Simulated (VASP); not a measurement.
Runs of VASP 6.6.1 on MgO. The structure is that of space group Fm-3m (No. 225), or close to it. The cells are those of the table. 

```csv
task,cell,k mesh,smearing,gap on the mesh (eV),pressure (GPa)
single point,"a = 2.867 Å, angles 60.0°, 2 atoms",10 × 10 × 10,gaussian 0.02 eV,6.85,21.2
relaxation of cell and atoms,"relaxed to 13.3 GPa from a = 2.982 Å, angles 60.0°, 2 atoms",8 × 8 × 8,gaussian 0.1 eV,6.47,13.2
relaxation of cell and atoms,"relaxed to 12 GPa from a = 2.982 Å, angles 60.0°, 2 atoms",8 × 8 × 8,gaussian 0.1 eV,6.41,11.9
relaxation of cell and atoms,"relaxed to 22.6 GPa from a = 2.868 Å, angles 60.0°, 2 atoms",10 × 10 × 10,gaussian 0.01 eV,6.91,22.6
single point,"a = 2.867 Å, angles 60.0°, 2 atoms",10 × 10 × 10,gaussian 0.01 eV,6.85,21.2
single point,"a = 2.868 Å, angles 60.0°, 2 atoms",8 × 8 × 8,gaussian 0.1 eV,6.84,(a)
relaxation of cell and atoms,"relaxed to 22.6 GPa from a = 2.982 Å, angles 60.0°, 2 atoms",8 × 8 × 8,gaussian 0.1 eV,(b),22.2
single point,"a = 2.911 Å, angles 60.0°, 2 atoms",10 × 10 × 10,gaussian 0.01 eV,(c),10.5
```

Alike in all rows: level r2SCAN; potentials or basis VASP PAW PBE potentials, release 64 (Mg, O); no spin polarisation; cutoff (eV) 660.

Q: Fill in the values left out.

A: (a) 21.1; (b) 6.89; (c) 6.33.

Caveats: the PAW data sets were made with another functional, which shifts forces and pressure a little; the cell stands under pressure (at least some runs); the cell is relaxed towards a set pressure, so the run minimises the enthalpy, not the energy (at least some runs).

Wall-clock times with 2 atoms in the input: r2SCAN single point (4 runs), 34 to 62 s each; r2SCAN cell relaxation (4 runs), 58 s to 4.3 min each. They ran on one MPI rank of Intel Xeon 8481C. Launch command: `mpirun -np 1 vasp_std > vasp.out`. The times give a sense of scale, and aren't a controlled comparison. The hosts were shared with other jobs, which can slow a run.
